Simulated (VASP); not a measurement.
**Si: single point with LDA**

The system is Si.

```
Si
1.0
     2.43227    0.00000    0.00000
    -1.21613    2.10640    0.00000
     0.00000    0.00000    4.15370
Si
2
Direct
  0.33333 0.66667 0.25000
  0.66667 0.33333 0.75000
```

This isn't the form of Si at room conditions, which is diamond.

```json
{"Program": "VASP 6.6.1", "Task": "single point", "Functional": "LDA", "Potentials or basis": "VASP PAW LDA potentials, release 64 (Si)", "Cutoff": "500 eV", "k mesh": "21 × 21 × 10", "Occupations": "gaussian, width 0.1 eV", "Spin": "no spin polarisation"}
```

The pressure is 45.2 GPa. The band gap on the k mesh is zero (bands 4 and 5 overlap by 15.35 eV).

Stress tensor (GPa, compression positive):
```
45.13  0.00  0.00
 0.00 45.13  0.00
 0.00  0.00 45.26
```

Levels at points of the mesh, in eV from the Fermi level:
```csv
k point,band 2,band 3,band 4,band 5,band 6,band 7
"(0.00, 0.00, 0.00)",-9.31,-9.29,11.56,11.56,11.71,11.94
"(0.00, 0.00, 0.50)",-15.41,0.46,0.46,12.91,12.91,12.91
```

It took 42 s on 1 thread of Intel(R) Xeon(R) Processor (Emerald Rapids), with other jobs on the host, peak memory 0.15 GiB.

Caveat: the cell stands under pressure.
